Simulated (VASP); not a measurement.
# In3GaAs4 (P-4m2) in VASP: further runs, part 2 of 3

VASP 6.6.1. The steps go on from the part before.

**3. Single point, PBE**

This run uses another cell than the first one, of 23.82 Å³/atom.

File INCAR:

```
PREC = Accurate ; ENCUT = 520
EDIFF = 1E-6 ; ISMEAR = 0
SIGMA = 0.1 ; LREAL = False
LASPH = True ; NELM = 100
ALGO = Normal ; ISIF = 2
LWAVE = False ; LCHARG = False
GGA = PE ; NBANDS = 46
```

File KPOINTS:

```
regular mesh
0
Gamma
  4 4 2
```

File POSCAR:

```
In3GaAs4
1.0
    4.0690247400      0.0000000000      0.0000000000
    0.0000000000      4.0690247400      0.0000000000
    0.0000000000      0.0000000000     11.5089399600
In Ga As
3 1 4
Direct
    0.5000000000      0.5000000000      0.2500000000
    0.0000000000      0.0000000000      0.5000000000
    0.5000000000      0.5000000000      0.7500000000
    0.0000000000      0.0000000000      0.0000000000
    0.5000000000      0.0000000000      0.1250000000
    0.0000000000      0.5000000000      0.3750000000
    0.5000000000      0.0000000000      0.6250000000
    0.0000000000      0.5000000000      0.8750000000
```

Potentials or basis: VASP PAW PBE potentials, release 64 (In_d, Ga_d, As).

Started as:

```bash
$ cat potpaw_PBE.64/In_d/POTCAR potpaw_PBE.64/Ga_d/POTCAR potpaw_PBE.64/As/POTCAR > POTCAR
$ mpirun -np 1 vasp_std > vasp.out
```

OUTCAR:

```text
PREC = Accurate
   ENCUT = 520
   EDIFF = 1E-6
   ISMEAR = 0
   LREAL = False
   LASPH = True
   NELM = 100
   ISIF = 2
   GGA = PE

 ion  position               nearest neighbor table
   1  0.500  0.500  0.250-   5 2.49   6 2.49   5 2.49   6 2.49
   2  0.000  0.000  0.500-   6 2.49   7 2.49   6 2.49   7 2.49
   3  0.500  0.500  0.750-   7 2.49   8 2.49   7 2.49   8 2.49
   4  0.000  0.000  0.000-   5 2.49   8 2.49   8 2.49   5 2.49
   5  0.500  0.000  0.125-   1 2.49   4 2.49   1 2.49   4 2.49
   6  0.000  0.500  0.375-   1 2.49   2 2.49   2 2.49   1 2.49
   7  0.500  0.000  0.625-   2 2.49   3 2.49   3 2.49   2 2.49
   8  0.000  0.500  0.875-   3 2.49   4 2.49   4 2.49   3 2.49

  LATTYP: Found a simple tetragonal cell.
 ALAT       =     4.0690247400
 C/A-ratio  =     2.8284271282

  Lattice vectors:

 A1 = (   4.0690247400,   0.0000000000,   0.0000000000)
 A2 = (   0.0000000000,   4.0690247400,   0.0000000000)
 A3 = (   0.0000000000,   0.0000000000,  11.5089399600)

[... 175 lines left out ...]
 val. band max:        5.5072738294   @ k =   0.0000   0.0000   0.0000
 cond. band min:       5.9308157817   @ k =   0.0000   0.0000   0.0000
 fundamental gap:      0.4235419523
 Fermi energy:         5.7294055450

 k-point     1 :       0.0000    0.0000    0.0000
  band No.  band energies     occupation
      1      -9.5412      2.00000
      2      -9.4475      2.00000
      3      -9.4281      2.00000
      4      -9.3854      2.00000
      5      -9.3854      2.00000
      6      -9.3482      2.00000
[... 577 lines left out ...]
     45      13.2590      0.00000
     46      13.2623      0.00000

------------------------ aborting loop because EDIFF is reached ----------------------------------------

  FORCE on cell =-STRESS in cart. coord.  units (eV):
  Direction    XX          YY          ZZ          XY          YZ          ZX
  --------------------------------------------------------------------------------------
  -------------------------------------------------------------------------------------
  Total       16.2284038     16.2284038     15.0662409      0.0000000      0.0000000      0.0000000
  in kB      136.4490139    136.4490139    126.6775057      0.0000000      0.0000000      0.0000000
  external PRESSURE =     133.1918445 kB  Pullay stress =       0.0000000 kB

 VOLUME and BASIS-vectors are now :
 -----------------------------------------------------------------------------
  energy-cutoff  :      520.00
  volume of cell :      190.55
      direct lattice vectors                 reciprocal lattice vectors
     4.069024740  0.000000000  0.000000000     0.245759135  0.000000000  0.000000000
     0.000000000  4.069024740  0.000000000     0.000000000  0.245759135  0.000000000
     0.000000000  0.000000000 11.508939960     0.000000000  0.000000000  0.086888975

 POSITION                                       TOTAL-FORCE (eV/Angst)
 -----------------------------------------------------------------------------------
      2.03451      2.03451      2.87723        -0.000000     -0.000000     -0.106577
      0.00000      0.00000      5.75447        -0.000000      0.000000      0.000000
      2.03451      2.03451      8.63170         0.000000     -0.000000      0.106577
      0.00000      0.00000      0.00000         0.000000      0.000000      0.000000
      2.03451      0.00000      1.43862        -0.000000      0.000000     -1.669091
      0.00000      2.03451      4.31585        -0.000000      0.000000     -0.002070
      2.03451      0.00000      7.19309        -0.000000      0.000000      0.002070
      0.00000      2.03451     10.07032        -0.000000      0.000000      1.669091
 -----------------------------------------------------------------------------------
    total drift:                                0.000000      0.000000      0.000000

  FREE ENERGIE OF THE ION-ELECTRON SYSTEM (eV)
  ---------------------------------------------------
  free  energy   TOTEN  =       -29.6360589137 eV

  energy  without entropy=      -29.6359949404  energy(sigma->0) =      -29.63602693
```

OSZICAR:

```text
N       E                     dE             d eps       ncg     rms          rms(c)
DAV:   1     0.709614665617E+03    0.70961E+03   -0.32666E+04  1160   0.193E+03
DAV:   2     0.792359781328E+02   -0.63038E+03   -0.61303E+03  1112   0.506E+02
DAV:   3    -0.241413383142E+02   -0.10338E+03   -0.10050E+03  1284   0.198E+02
DAV:   4    -0.305880152121E+02   -0.64467E+01   -0.64046E+01  1332   0.483E+01
DAV:   5    -0.308168615573E+02   -0.22885E+00   -0.22865E+00  1482   0.964E+00    0.121E+01
DAV:   6    -0.297603964825E+02    0.10565E+01   -0.17262E+00  1526   0.154E+01    0.567E+00
DAV:   7    -0.296322229351E+02    0.12817E+00   -0.11065E+00  1714   0.597E+00    0.147E+00
DAV:   8    -0.296350443488E+02   -0.28214E-02   -0.14393E-01  1526   0.373E+00    0.766E-01
DAV:   9    -0.296366495266E+02   -0.16052E-02   -0.11682E-02  1362   0.842E-01    0.544E-01
DAV:  10    -0.296357099482E+02    0.93958E-03   -0.33412E-03  1526   0.713E-01    0.335E-01
DAV:  11    -0.296360621356E+02   -0.35219E-03   -0.17242E-03  1516   0.204E-01    0.668E-02
DAV:  12    -0.296360530527E+02    0.90829E-05   -0.15304E-04  1694   0.770E-02    0.739E-02
DAV:  13    -0.296360568393E+02   -0.37866E-05   -0.33070E-05  1436   0.358E-02    0.231E-02
DAV:  14    -0.296360580108E+02   -0.11715E-05   -0.35215E-06  1070   0.116E-02    0.213E-02
DAV:  15    -0.296360589137E+02   -0.90290E-06   -0.88754E-07   836   0.826E-03
   1 F= -.29636059E+02 E0= -.29636027E+02  d E =-.639733E-04
```

stdout:

```text
POSCAR found type information on POSCAR InGaAs
 POSCAR found :  3 types and       8 ions
 scaLAPACK will be used
 LDA part: xc-table for (Slater+PW92), standard interpolation
 POSCAR, INCAR and KPOINTS ok, starting setup
 FFT: planning ... GRIDC
 FFT: planning ... GRID_SOFT
 FFT: planning ... GRID
 WAVECAR not read
 entering main loop
```

Wall time 76 s (1 thread of Intel Xeon 6975P-C (Granite Rapids), shared host); peak memory 0.32 GiB.

Results:

- Free energy: -29.6361 eV
- Pressure: 13.3 GPa
- Largest force: 1.669 eV/Å
- Band gap on the k mesh: 0.42 eV

Forces on the atoms (eV/Å):
```
In   0.000  0.000 -0.107
In   0.000  0.000  0.000
In   0.000  0.000  0.107
Ga   0.000  0.000  0.000
As   0.000  0.000 -1.669
As   0.000  0.000 -0.002
As   0.000  0.000  0.002
As   0.000  0.000  1.669
```

Levels at points of the mesh, in eV from the valence-band top:
| k point | band 34 | band 35 | band 36 | band 37 | band 38 | band 39 |
| --- | --- | --- | --- | --- | --- | --- |
| (0.00, 0.00, 0.00) | -0.01 | 0.00 | 0.00 | 0.42 | 1.32 | 1.86 |
| (0.50, 0.00, 0.00) | -1.23 | -1.16 | -1.13 | 0.91 | 1.38 | 2.69 |
| (0.50, 0.50, 0.00) | -2.80 | -2.80 | -2.77 | 1.32 | 1.32 | 1.70 |
| (0.00, 0.00, 0.50) | -0.72 | -0.62 | -0.62 | 1.38 | 1.50 | 2.02 |
| (0.50, 0.00, 0.50) | -1.25 | -1.24 | -1.15 | 1.73 | 2.29 | 2.36 |
| (0.50, 0.50, 0.50) | -3.16 | -3.12 | -3.12 | 2.35 | 2.35 | 2.43 |

Caveat: the cell stands under pressure; semilocal functionals underestimate gaps, and a narrow one can read as zero; spin-orbit coupling is left out, which moves the levels of the heavy elements; forces of over 1 eV/Å act on the atoms, so gaps and moduli don't describe the material at rest. A k mesh can miss the band edges.

(Part 2 of 3 ends here.)

The gap in the log of VASP goes by the Fermi energy; the results here count the filled bands.